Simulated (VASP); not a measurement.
In7GaP8:

```
In P Ga
1.0
    11.65053    0.00000    0.00000
     0.00000    5.82527    0.00000
     0.00000    0.00000    5.82527
In P Ga
7 8 1
Direct
  0.00639 0.00917 0.00884
  0.49616 0.97345 0.98781
  0.24720 0.52042 0.99796
  0.75847 0.49963 0.01104
  0.25613 0.00146 0.49382
  0.74420 0.02187 0.50980
  0.00144 0.49219 0.51388
  0.12590 0.22168 0.25292
  0.61458 0.27175 0.24457
  0.37482 0.77246 0.24865
  0.86694 0.75522 0.25605
  0.36805 0.22833 0.74955
  0.86460 0.25064 0.74152
  0.12164 0.76270 0.74895
  0.63134 0.75948 0.74817
  0.49556 0.49998 0.50852
```

Base run:

```yaml
Program: VASP 6.6.1
Functional: PBEsol
Potentials_or_basis: VASP PAW PBE potentials, release 64 (In_d, P, Ga_d)
Cutoff: 520 eV
k_mesh: 2 × 2 × 2, shifted
Occupations: fermi-dirac, width 0.05 eV
Spin: no spin polarisation
```

Its results: pressure 1.4 GPa; largest force 2.550 eV/Å.

**Question.** The run is repeated on the same cell with these changes: k mesh from 2 × 2 × 2, shifted to 1 × 1 × 1, through Γ; further incar settings from LREAL = Auto; ALGO = Normal; EDIFF = 1e-06; NBANDS = 86 to LREAL = Auto; ALGO = Normal; EDIFF = 1e-07; NBANDS = 86. What comes out?

**Answer.** Pressure 3.0 GPa; largest force 2.418 eV/Å.

Caveats: some runs use coarse meshes; the PAW data sets were made with another functional, which shifts forces and pressure a little; spin-orbit coupling is left out, which moves the levels of the heavy elements; a shifted mesh leaves out Γ, where band edges can lie (at least some runs).

Of two timed runs behind this (PBEsol single point; inputs of 16 atoms), the shorter took 68 s of wall time and the longer 3.3 min, on one MPI rank of Intel Xeon Platinum 8488C (Sapphire Rapids). Launch command of the longer: `mpirun -np 1 vasp_std > vasp.out`. The hosts were shared with other jobs, which can slow a run.
